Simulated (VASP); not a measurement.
Here is a VASP 6.6.1 calculation.

INCAR

```
SYSTEM = FeO
PREC = Accurate ; ENCUT = 520
EDIFF = 1E-7 ; ISMEAR = -1
SIGMA = 0.05 ; LREAL = .FALSE.
LASPH = .TRUE. ; NELM = 150
ALGO = Normal ; ISIF = 2
LWAVE = .FALSE. ; LCHARG = .TRUE.
ISPIN = 2 ; MAGMOM = 3 3 0 0
LORBIT = 11 ; LMAXMIX = 4
GGA = PS ; LELF = .TRUE.
LVHAR = .TRUE. ; NBANDS = 26
```

The input KPOINTS:

```
regular mesh
0
G
  10 10 5
  0 0 0
```

File POSCAR:

```
FeO
1.0
    2.6823620000     -1.5244300000      0.0000000000
    2.6823620000      1.5244300000      0.0000000000
   -0.2343110000      0.0000000000      5.2694490000
Fe O
2 2
Direct
    0.0000000000      0.0000000000      0.5000000000
    0.0000000000      0.0000000000      0.0000000000
    0.3354670000      0.3354670000      0.7442990000
    0.6645330000      0.6645330000      0.2557010000
```

Potentials or basis: VASP PAW PBE potentials, release 64 (Fe, O).

Run with:

```console
$ cat potpaw_PBE.64/Fe/POTCAR potpaw_PBE.64/O/POTCAR > POTCAR
$ mpirun -np 1 vasp_std > vasp.out
```

Problem. What does it give for the largest force?

Solution. 0.180 eV/Å.

Problem. Estimate the pressure.

Solution. -17.1 GPa.

Forces on the atoms (eV/Å):
```
Fe   0.000  0.000  0.000
Fe   0.000  0.000  0.000
O   -0.001  0.000  0.180
O    0.001  0.000 -0.180
```

Caveat: the cell stands under tension; the PAW data sets were made with another functional, which shifts forces and pressure a little; the run started ferromagnetic, and an antiferromagnetic order may lie lower in energy.

Cost: the PBEsol single point behind this (4 atoms in its input) took 8.7 min of wall time on one MPI rank of Intel Xeon 8259CL. The host was shared with other jobs.
